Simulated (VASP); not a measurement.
Set up this calculation in VASP 6.6.1, as the native input.

```
Task                   : single point
Functional             : PBEsol
Potentials or basis    : VASP PAW PBE potentials, release 64 (Mg)
Cutoff                 : 520 eV
k mesh                 : 18 × 18 × 18
Occupations            : gaussian, width 0.15 eV
Spin                   : no spin polarisation
Dipole correction      : no
Further INCAR settings : ALGO = Normal; EDIFF = 1e-06; NBANDS = 7
```

The structure of Mg lies in POSCAR:

```
Mg
1.0
    0.0000000000      2.3115836800      2.2442560000
    2.3115836800      0.0000000000      2.2442560000
    2.3115836800      2.3115836800      0.0000000000
Mg
1
Direct
    0.0000000000      0.0000000000      0.0000000000
```

This cell differs from its parent crystal: strain +0.030 along x and y, +0.000 along z.

These files were run (other wordings do the same):

INCAR

```
PREC     = Accurate       # precision mode
ENCUT    = 520            # plane-wave cutoff, eV
EDIFF    = 1E-6           # SCF threshold, eV
ISMEAR   = 0              # smearing method
SIGMA    = 0.15           # smearing width, eV
LREAL    = F              # projectors in reciprocal space
LASPH    = T              # aspherical terms in the spheres
NELM     = 80             # most SCF steps
ALGO     = Normal         # electronic algorithm
ISIF     = 2              # what is computed and relaxed
LWAVE    = F              # write WAVECAR
LCHARG   = F              # write CHGCAR
GGA      = PS             # functional
NBANDS   = 7              # bands
```

KPOINTS

```
regular mesh
0
Gamma
  18 18 18
```

Potentials or basis: VASP PAW PBE potentials, release 64 (Mg).

The run is started by

```bash
$ cat potpaw_PBE.64/Mg/POTCAR > POTCAR
$ mpirun -np 1 vasp_std > vasp.out
```

Results of the run:

The pressure is -1.9 GPa and the band gap on the k mesh is zero (bands 1 and 2 overlap by 2.58 eV).

Caveat: the cell differs from its parent crystal (strain +0.030 along x and y, +0.000 along z); the PAW data sets were made with another functional, which shifts forces and pressure a little.

It took 14 s on 1 thread of Intel Xeon 8481C, with other jobs on the host, peak memory 0.21 GiB.
